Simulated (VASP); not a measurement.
# ZnS: vibrations by perturbation theory with PBE

ZnS:

```
Zn S
1.0
     3.84511    0.00000    0.00000
    -1.92255    3.32996    0.00000
     0.00000    0.00000    6.30549
Zn S
2 2
Direct
  0.66667 0.33333 0.64539
  0.33333 0.66667 0.14539
  0.66667 0.33333 0.01990
  0.33333 0.66667 0.51990
```

```
Program                : VASP 6.6.1
Task                   : vibrations by perturbation theory
Functional             : PBE
Potentials or basis    : VASP PAW PBE potentials, release 64 (Zn, S)
Cutoff                 : 520 eV
k mesh                 : 12 × 12 × 4
Occupations            : gaussian, width 0.01 eV
Spin                   : no spin polarisation
Dipole correction      : no
Further INCAR settings : ALGO = Normal; EDIFF = 1e-08; IBRION = 8; NSW = 1
```

```json
{"Electronic dielectric tensor (diagonal)": "5.81, 5.81, 5.97", "Born charges (mean of the diagonal)": "Zn +2.01; S -2.01 e", "Highest phonon frequency at Γ, LO-TO splitting left out": "322 cm⁻¹"}
```

Phonon frequencies in cm⁻¹ (negative: imaginary):
| q point | frequencies |
| --- | --- |
| (0.000, 0.000, 0.000) | -1 -1 0 72 72 187 258 264 264 269 269 322 |

Electronic dielectric tensor:
```
5.81 0.00 0.00
0.00 5.81 0.00
0.00 0.00 5.97
```

Born effective charge tensors (e):
atom 1, Zn
```
1.98 0.00 0.00
0.00 1.98 0.00
0.00 0.00 2.09
```
atom 2, Zn
```
1.98 0.00 0.00
0.00 1.98 0.00
0.00 0.00 2.09
```
atom 3, S
```
-1.98  0.00  0.00
 0.00 -1.98  0.00
 0.00  0.00 -2.09
```
atom 4, S
```
-1.98  0.00  0.00
 0.00 -1.98  0.00
 0.00  0.00 -2.09
```

Run time: 50 min on 1 thread of Intel(R) Xeon(R) Platinum 8488C (Sapphire Rapids) (shared host), peak memory 1.1 GiB.
